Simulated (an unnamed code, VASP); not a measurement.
Two plane-wave programs on Be2H

```
Be H
1.0
     4.00862    0.00000    0.00000
     0.00000    4.00862    0.00000
     0.00000    0.00000    3.63519
Be H
4 2
Direct
  0.25000 0.75000 0.00000
  0.75000 0.25000 0.00000
  0.75000 0.75000 0.00000
  0.25000 0.25000 0.00000
  0.50000 0.00000 0.23352
  0.00000 0.50000 0.76648
```

Alike in both runs: task relaxation of cell and atoms; functional PBE; k mesh 10 × 10 × 10; occupations gaussian, width 0.1 eV; no spin polarisation.

```csv
,VASP,unnamed code
version,VASP 6.6.1,unnamed code
potentials or method,"VASP PAW PBE potentials, release 64 (Be, H)","scalar-relativistic, plane waves, PAW"
plane-wave cutoff (eV),600,420
valence electrons in the cell,10,10
```

|  | VASP | unnamed code | unnamed code less VASP |
| --- | --- | --- | --- |
| gap on the k mesh at the Fermi level, each at its own relaxed structure (eV) | none | none | - |
| relaxed volume (Å³/atom) | 9.74 | 9.33 | -0.415 |
| relaxed length of the cell vector where the two differ most in proportion (Å) | 3.650 | 3.478 | -0.1721 |

A gap of «none» marks a metal or a gap that the smearing closes.

Run times:

- unnamed code: 98 s of wall time on 1 thread of an Arm Neoverse N1, started by `dft run input.yaml --threads 1 --pin off --max-ram 2560MiB --backend cpu --events-out ev --progress --plain --runs-dir out`.

Each run was timed once on a host shared with other jobs, which can slow it. The unnamed code's time covers its whole relaxation, of 10 steps. The unnamed code was a development build. These times show the scale of the cost.
